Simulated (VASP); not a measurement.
Crystal: SnTe.

```
CELL_PARAMETERS angstrom
0.00000 3.58398 3.58398
3.58398 0.00000 3.58398
3.58398 3.58398 0.00000
ATOMIC_POSITIONS crystal
Sn 0.00000 0.00000 0.00000
Te 0.25000 0.25000 0.25000
```

Program: VASP 6.6.1. Alike in all runs: task single point; potentials or basis VASP PAW PBE potentials, release 64 (Sn_d, Te); no spin polarisation; cell as given.

Task: Order these runs on this cell by their band gap on the k mesh, lowest first.
A. level r2SCAN; k mesh 4 × 4 × 4; cutoff (eV) 550; smearing gaussian 0.2 eV
B. level PBE-based screened hybrid with 50 % exact exchange; k mesh 4 × 4 × 4; cutoff (eV) 400; smearing fermi-dirac 0.02 eV; grid for exact exchange (PRECFOCK) Normal; share of exact exchange 0.5; screening parameter 0.1 1/Å
C. level r2SCAN; k mesh 2 × 2 × 2; cutoff (eV) 550; smearing fermi-dirac 0.02 eV

Result: A (0.10 eV), C (0.88 eV), B (1.15 eV).

Caveats: some runs use coarse meshes; the structure was generated, so it needn't be the stable form of SnTe; spin-orbit coupling is left out, which moves the levels of the heavy elements; semilocal functionals underestimate gaps, and a narrow one can read as zero (at least some runs).

A k mesh can miss the band edges.

Time and hardware: 3 timed runs behind this (inputs of 2 atoms) took 32 s to 16 min of wall time each, on one MPI rank of AMD EPYC 7R13 (Zen 3). Launch command: `mpirun -np 1 vasp_std > vasp.out`. The hosts were shared with other jobs.
